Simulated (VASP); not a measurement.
# Co (I4_1/amd) in VASP: relaxation of cell and atoms with PBEsol

Aim: the relaxation of cell and atoms of Co with PBEsol.

All numbers are computed with VASP 6.6.1; they aren't measurements. Logs are shortened: lines on timing, memory, paths and dates and some standing lists are left out, and cuts for length are marked.

### Step 1. The cell of the first run

It takes space group I4_1/amd (No. 141, tetragonal). The conventional cell has a = 4.337 Å, b = 4.337 Å, c = 2.366 Å, α = 90.00°, β = 90.00°, γ = 90.00°. Within 3.0 Å of Co (site symmetry -4m2) lie 10 Co at 2.25 to 2.80 Å.

### Step 2. Relaxation of cell and atoms, PBEsol, collinear spin, ferromagnetic start

Contents of INCAR:

```
SYSTEM = Co
PREC     = Accurate       ! precision mode
ENCUT    = 690            ! plane-wave cutoff, eV
EDIFF    = 1E-7           ! SCF threshold, eV
ISMEAR   = 0              ! smearing method
SIGMA    = 0.1            ! smearing width, eV
LREAL    = .FALSE.        ! projectors in reciprocal space
LASPH    = .TRUE.         ! aspherical terms in the spheres
NELM     = 200            ! most SCF steps
ALGO     = Normal         ! electronic algorithm
ISIF     = 3              ! what is computed and relaxed
LWAVE    = .FALSE.        ! write WAVECAR
LCHARG   = .FALSE.        ! write CHGCAR
ISPIN    = 2              ! spin polarisation
MAGMOM   = 1.91 1.91      ! initial moments
LORBIT   = 11             ! projections on sites
LMAXMIX  = 4              ! l up to which the mixer works
GGA      = PS             ! functional
IBRION   = 2              ! ionic algorithm
NSW      = 90             ! ionic steps
EDIFFG   = -0.04          ! ionic threshold
GGA_COMPAT= .FALSE.      
NELMIN   = 4
```

Contents of KPOINTS:

```
regular mesh
0
G
  8 8 8
  0 0 0
```

Contents of POSCAR:

```
Co
1.0
   -2.1687425347      2.1687425347      1.1830890865
    2.1687425347     -2.1687425347      1.1830890865
    2.1687425347      2.1687425347     -1.1830890865
Co
2
Direct
    0.0000000000      0.0000000000      0.0000000000
    0.7500000000      0.2500000000      0.5000000000
```

Potentials or basis: VASP PAW PBE potentials, release 64 (Co_sv).

Command:

```console
$ cat potpaw_PBE.64/Co_sv/POTCAR > POTCAR
$ mpirun -np 1 vasp_std > vasp.out
```

OUTCAR:

```text
SYSTEM = Co
   PREC = Accurate
   ENCUT = 690
   EDIFF = 1E-7
   ISMEAR = 0
   LREAL = .FALSE.
   LASPH = .TRUE.
   NELM = 200
   ISIF = 3
   ISPIN = 2
   LORBIT = 11
   GGA = PS
   IBRION = 2
   NSW = 90
   EDIFFG = -0.04
   NELMIN = 4

 ion  position               nearest neighbor table
   1  0.000  0.000  0.000-   2 2.25   2 2.25   2 2.25   2 2.25
   2  0.750  0.250  0.500-   1 2.25   1 2.25   1 2.25   1 2.25

  LATTYP: Found a body centered tetragonal cell.
 ALAT       =     4.3374850694
 C/A-ratio  =     0.5455184595

  Lattice vectors:

 A1 = (  -2.1687425347,   2.1687425347,   1.1830890865)
 A2 = (   2.1687425347,  -2.1687425347,   1.1830890865)
 A3 = (   2.1687425347,   2.1687425347,  -1.1830890865)

Analysis of symmetry for initial positions (statically):
=====================================================================
 Subroutine PRICEL returns:
 Original cell was already a primitive cell.

 Routine SETGRP: Setting up the symmetry group for a
 body centered tetragonal supercell.

 Subroutine GETGRP returns: Found 16 space group operations
 (whereof  8 operations were pure point group operations)
 out of a pool of 16 trial point group operations.

The static configuration has the point symmetry D_2d.
 The point group associated with its full space group is D_4h.

Analysis of symmetry for dynamics (positions and initial velocities):
=====================================================================
 Subroutine PRICEL returns:
 Original cell was already a primitive cell.

 Routine SETGRP: Setting up the symmetry group for a
 body centered tetragonal supercell.

 Subroutine GETGRP returns: Found 16 space group operations
 (whereof  8 operations were pure point group operations)
 out of a pool of 16 trial point group operations.

The dynamic configuration has the point symmetry D_2d.
 The point group associated with its full space group is D_4h.

Analysis of structural, dynamic, and magnetic symmetry:
=====================================================================
 Subroutine PRICEL returns:
 Original cell was already a primitive cell.

 Routine SETGRP: Setting up the symmetry group for a
 body centered tetragonal supercell.

 Subroutine GETGRP returns: Found 16 space group operations
 (whereof  8 operations were pure point group operations)
 out of a pool of 16 trial point group operations.

The overall configuration has the point symmetry D_2d.
 The point group associated with its full space group is D_4h.

 Subroutine INISYM returns: Found 16 space group operations
 (whereof  8 operations are pure point group operations),
 and found     1 'primitive' translations

----------------------------------------------------------------------------------------

                                     Primitive cell

  volume of cell :      22.2584

  direct lattice vectors                    reciprocal lattice vectors
    -2.168742535  2.168742535  1.183089087     0.000000000  0.230548344  0.422622443
     2.168742535 -2.168742535  1.183089087     0.230548344  0.000000000  0.422622443
     2.168742535  2.168742535 -1.183089087     0.230548344  0.230548344  0.000000000

  length of vectors
     3.287337547  3.287337547  3.287337547     0.481416938  0.481416938  0.326044595

  position of ions in fractional coordinates (direct lattice)
     0.000000000  0.000000000  0.000000000
     0.750000000  0.250000000  0.500000000

  ion indices of the primitive-cell ions
   primitive index   ion index
                 1           1
                 2           2

----------------------------------------------------------------------------------------

 KPOINTS: regular mesh

Automatic generation of k-mesh.
 Grid dimensions read from file:
 generate k-points for:    8    8    8

 Generating k-lattice:

  Cartesian coordinates                     Fractional coordinates (reciprocal lattice)
     0.000000000  0.028818543  0.052827805     0.125000000  0.000000000  0.000000000
     0.028818543  0.000000000  0.052827805     0.000000000  0.125000000  0.000000000
     0.028818543  0.028818543  0.000000000     0.000000000  0.000000000  0.125000000

  Length of vectors
     0.060177117  0.060177117  0.040755574

  Shift w.r.t. Gamma in fractional coordinates (k-lattice)
     0.000000000  0.000000000  0.000000000

 Subroutine IBZKPT returns following result:
 ===========================================

 Found     59 irreducible k-points:

 Following reciprocal coordinates:
            Coordinates               Weight
  0.000000  0.000000  0.000000      1.000000
  0.125000  0.000000  0.000000      8.000000
  0.250000  0.000000  0.000000      8.000000
  0.375000  0.000000  0.000000      8.000000
  0.500000  0.000000  0.000000      4.000000
  0.125000  0.125000  0.000000      8.000000
[... 16 lines left out ...]
  0.250000  0.125000  0.125000     16.000000
  0.375000  0.125000  0.125000      8.000000
 [... further k-points ...]
   k-points           NKPTS =     59   k-points in BZ     NKDIM =     59   number of bands    NBANDS=     23
   number of dos      NEDOS =    301   number of ions     NIONS =      2
   total plane-waves  NPLWV =  21952
   dimension x,y,z NGX =    28 NGY =   28 NGZ =   28
   dimension x,y,z NGXF=    56 NGYF=   56 NGZF=   56
   ions per type =               2
   NGX,Y,Z   is equivalent  to a cutoff of  14.16, 14.16, 14.16 a.u.
   NGXF,Y,Z  is equivalent  to a cutoff of  28.32, 28.32, 28.32 a.u.
 SYSTEM =  Co
   PREC   = accura    normal or accurate (medium, high low for compatibility)
   ISTART =      0    job   : 0-new  1-cont  2-samecut
   ICHARG =      2    charge: 1-file 2-atom 10-const
   ISPIN  =      2    spin polarized calculation?
   LNONCOLLINEAR =      F non collinear calculations
   LSORBIT =      F    spin-orbit coupling
   LASPH  =      T    aspherical Exc in radial PAW
   ENCUT  =  690.0 eV  50.71 Ry    7.12 a.u.   7.04  7.04  7.04*2*pi/ulx,y,z
   NELM   =    200;   NELMIN=  4; NELMDL= -5     # of ELM steps
   EDIFF  = 0.1E-06   stopping-criterion for ELM
   LREAL  =      F    real-space projection
   EDIFFG = -.4E-01   stopping-criterion for IOM
   NSW    =     90    number of steps for IOM
   IBRION =      2    ionic relax: 0-MD 1-quasi-New 2-CG
   NFREE  =      1    steps in history (QN), initial steepest desc. (CG)
   ISIF   =      3    stress and relaxation
   ISYM   =      2    0-nonsym 1-usesym 2-fastsym
   POTIM  = 0.5000    time-step for ionic-motion
   TEBEG  =    0.0;   TEEND  =   0.0 temperature during run
   PSTRESS=    0.0 pullay stress
   NELECT =      34.0000    total number of electrons
   NUPDOWN=      -1.0000    fix difference up-down
   EMIN   =  10.00;   EMAX   =-10.00  energy-range for DOS
   EFERMI =   0.00;   METHOD = LEGACY
   ISMEAR =     0;   SIGMA  =   0.10  broadening in eV -4-tet -1-fermi 0-gaus
   EFERMI_NEDOS =   21; number of points for ismear=-14 and -15
   IALGO  =     38    algorithm
   IMIX   =      4    mixing-type and parameters
     AMIX     =   0.40;   BMIX     =  1.00
     AMIX_MAG =   1.60;   BMIX_MAG =  1.00
  volume/ion in A,a.u.               =      11.13        75.10
  Fermi-wavevector in a.u.,A,eV,Ry     =   1.885399  3.562888 48.365041  3.554730
  Thomas-Fermi vector in A             =   2.927895
   LORBIT       =     11    0 simple, 1 ext, 2 COOP (PROOUT), +10 PAW based schemes
   GGA     = PS    functional components
   LHFCALC =     F    Hartree Fock is set to
   AEXX    =    0.0000 exact exchange contribution
   IVDW    =     0    specifies the selected vdW correction
   LEPSILON=     F    determine dielectric tensor
   LRPA    =     F    only Hartree local field effects (RPA)
 conjugate gradient relaxation of ions
 spin polarized calculation
 Gauss-broadening in eV      SIGMA  =   0.10
  energy-cutoff  :      690.00
  volume of cell :       22.26
 maximum number of plane-waves:       941
   NGX = 15   NGY = 15   NGZ = 15

--------------------------------------- Ionic step        1  -------------------------------------------

 number of electron      33.9999951 magnetization       3.4462364

 Free energy of the ion-electron system (eV)
  ---------------------------------------------------
  ext. energy  EPLUGINS =         0.00000000
  ---------------------------------------------------
  free energy    TOTEN  =       -14.42530681 eV

  energy without entropy =      -14.41327124  energy(sigma->0) =      -14.41928903

------------------------ aborting loop because EDIFF is reached ----------------------------------------

  FORCE on cell =-STRESS in cart. coord.  units (eV):
  Direction    XX          YY          ZZ          XY          YZ          ZX
  --------------------------------------------------------------------------------------
  -------------------------------------------------------------------------------------
  Total        1.1768779      1.1768779      0.2041343      0.0000000     -0.0000000      0.0000000
  in kB       84.7127051     84.7127051     14.6937669      0.0000000     -0.0000000      0.0000000
  external PRESSURE =      61.3730590 kB  Pullay stress =       0.0000000 kB
[... 93 lines left out ...]
  energy  without entropy=      -14.4316840940  energy(sigma->0) =      -14.43747050

--------------------------------------- Ionic step        4  -------------------------------------------

 number of electron      33.9999985 magnetization       3.5311796

 Free energy of the ion-electron system (eV)
  ---------------------------------------------------
  ext. energy  EPLUGINS =         0.00000000
  ---------------------------------------------------
  free energy    TOTEN  =       -14.44512167 eV

  energy without entropy =      -14.43344038  energy(sigma->0) =      -14.43928102

 E-fermi :  11.2527     XC(G=0): -13.6937

 val. band max:       11.2449541065   @ k =  -0.2500   0.1250   0.0000
 cond. band min:      11.3000013297   @ k =  -0.3750  -0.3750   0.1250
 fundamental gap:      0.0550472232
 Fermi energy:        11.2527266516

 spin component 1

 k-point     1 :       0.0000    0.0000    0.0000
  band No.  band energies     occupation
      1     -84.7418      1.00000
      2     -84.6307      1.00000
      3     -48.2572      1.00000
      4     -48.2572      1.00000
      5     -47.9144      1.00000
      6     -47.9139      1.00000
[... 613 lines left out ...]
     22      18.1438      0.00000
     23      25.7393      0.00000

 [... further k-points ...]

 spin component 2

 k-point     1 :       0.0000    0.0000    0.0000
  band No.  band energies     occupation
      1     -82.6051      1.00000
      2     -82.4868      1.00000
      3     -46.1808      1.00000
      4     -46.1808      1.00000
      5     -45.8339      1.00000
      6     -45.8288      1.00000
[... 644 lines left out ...]
  FREE ENERGIE OF THE ION-ELECTRON SYSTEM (eV)
  ---------------------------------------------------
  free  energy   TOTEN  =       -14.4451216724 eV

  energy  without entropy=      -14.4334403757  energy(sigma->0) =      -14.43928102

 reached required accuracy - stopping structural energy minimisation

 total charge

# of ion       s       p       d       tot
------------------------------------------
    1        2.261   6.109   6.727  15.097
    2        2.261   6.109   6.727  15.097
--------------------------------------------------
tot          4.521  12.218  13.454  30.193

 magnetization (x)

# of ion       s       p       d       tot
------------------------------------------
    1        0.002  -0.002   1.776   1.776
    2        0.002  -0.002   1.776   1.776
--------------------------------------------------
tot          0.005  -0.005   3.552   3.552
```

Wall time 2.7 min (1 thread of Intel Xeon 6975P-C (Granite Rapids), shared host); peak memory 0.21 GiB.

What came out:

- Free energy: -14.4451 eV
- Relaxed volume: 11.45 Å³/atom
- Relaxed cell: a = 3.335 Å, b = 3.335 Å, c = 3.335 Å, α = 97.14°, β = 97.14°, γ = 138.72°
- Space group after relaxing (to 0.1 Å): I4_1/amd (No. 141)
- Energy gained by relaxing: 9.9 meV/atom
- Ionic steps: 4
- Pressure after relaxing: 0.0 GPa
- Net moment: 3.53 μB per cell
- Site moments: Co +1.78 μB
- Valence electrons inside the program's atomic spheres: Co 15.10

Step by step:
| step | energy change (eV) | largest force (eV/Å) | pressure (GPa) | volume (Å³) |
| --- | --- | --- | --- | --- |
| 1 | 0.0000 | 0.0000 | 6.14 | 22.26 |
| 2 | -0.0051 | 0.0000 | -6.22 | 23.66 |
| 3 | -0.0180 | 0.0000 | -0.84 | 23.00 |
| 4 | -0.0198 | 0.0000 | 0.04 | 22.91 |

Final structure:
```
Co
1.0
    -2.20716    2.20716    1.17564
     2.20716   -2.20716    1.17564
     2.20716    2.20716   -1.17564
Co
2
Direct
  0.00000 0.00000 0.00000
  0.75000 0.25000 0.50000
```

Caveat: the k points lie up to 0.38 Å⁻¹ apart in the final cell; the PAW data sets were made with another functional, which shifts forces and pressure a little.
